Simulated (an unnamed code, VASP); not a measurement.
One calculation of KF, two programs

```
CELL_PARAMETERS angstrom
0.00000 2.65441 2.65441
2.65441 0.00000 2.65441
2.65441 2.65441 0.00000
ATOMIC_POSITIONS crystal
K 0.00000 0.00000 0.00000
F 0.50000 0.50000 0.50000
```

Alike in both runs: task electric field gradients; functional r2SCAN; k mesh 13 × 13 × 13; occupations fermi-dirac, width 0.02 eV; no spin polarisation.

|  | VASP | unnamed code |
| --- | --- | --- |
| version | VASP 6.6.1 | unnamed code |
| potentials or method | VASP PAW PBE potentials, release 64 (K_sv, F) | PAW with the unnamed code's default frozen-core files, scalar-relativistic |
| plane-wave cutoff (eV) | 520 | 500 |
| valence electrons in the cell | 16 | 16 |

```csv
,VASP,unnamed code,unnamed code less VASP
gap on the k mesh at the Fermi level (eV),6.94,6.94,+0.001
pressure (GPa),0.2,0.2,+0.04
```

VASP's potentials were made for PBE, not for r2SCAN. With one functional, cell and mesh, what is left measures potentials, basis and numerics.
